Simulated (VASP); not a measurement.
Wanted: the native input for a VASP 6.6.1 run.

```
Task                   : single point
Functional             : PBEsol
Potentials or basis    : VASP PAW PBE potentials, release 64 (V_sv, N)
Cutoff                 : 520 eV
k mesh                 : 12 × 12 × 1
Occupations            : gaussian, width 0.1 eV
Spin                   : no spin polarisation
Dipole correction      : yes
Further INCAR settings : ALGO = Normal; EDIFF = 1e-06; NBANDS = 66
```

The structure of VN lies in POSCAR:

```
VN
1.0
    2.8799338846      0.0000000000      0.0000000000
    0.0000000000      2.8799338846      0.0000000000
    0.0000000000      0.0000000000     25.1821038960
V N
6 6
Direct
    0.5000000000      0.5000000000      0.2978305558
    0.0000000000      0.0000000000      0.3786983335
    0.5000000000      0.5000000000      0.4595661112
    0.0000000000      0.0000000000      0.5404338888
    0.5000000000      0.5000000000      0.6213016665
    0.0000000000      0.0000000000      0.7021694442
    0.0000000000      0.0000000000      0.2978305558
    0.5000000000      0.5000000000      0.3786983335
    0.0000000000      0.0000000000      0.4595661112
    0.5000000000      0.5000000000      0.5404338888
    0.0000000000      0.0000000000      0.6213016665
    0.5000000000      0.5000000000      0.7021694442
```

These files were run (other wordings do the same):

INCAR

```
SYSTEM = VN
ALGO     = Normal         ! electronic algorithm
DIPOL    = 0.5 0.5 0.500
EDIFF    = 1E-6           ! SCF threshold, eV
ENCUT    = 520            ! plane-wave cutoff, eV
GGA      = PS             ! functional
IDIPOL   = 3            
ISIF     = 2              ! what is computed and relaxed
ISMEAR   = 0              ! smearing method
LASPH    = .True.         ! aspherical terms in the spheres
LCHARG   = .True.         ! write CHGCAR
LDIPOL   = .True.       
LELF     = .True.         ! ELF
LREAL    = .False.        ! projectors in reciprocal space
LVACPOTAV= .True.       
LVHAR    = .True.       
LWAVE    = .False.        ! write WAVECAR
NBANDS   = 66             ! bands
NELM     = 100            ! most SCF steps
PREC     = Accurate       ! precision mode
SIGMA    = 0.1            ! smearing width, eV
```

KPOINTS

```
k-points
0
Gamma
  12 12 1
  0 0 0
```

Potentials or basis: VASP PAW PBE potentials, release 64 (V_sv, N).

Command:

```bash
$ cat potpaw_PBE.64/V_sv/POTCAR potpaw_PBE.64/N/POTCAR > POTCAR
$ mpirun -np 1 vasp_std > vasp.out
```

Results of the run:

```json
{
 "Largest force": "2.627 eV/Å",
 "Band gap on the k mesh": "zero (bands 54 and 55 overlap by 1.57 eV)"
}
```

Caveat: the PAW data sets were made with another functional, which shifts forces and pressure a little; the run has no spin polarisation.

Wall time 50 min on 1 thread of Intel Xeon 8259CL, with other jobs on the host, peak memory 0.45 GiB.
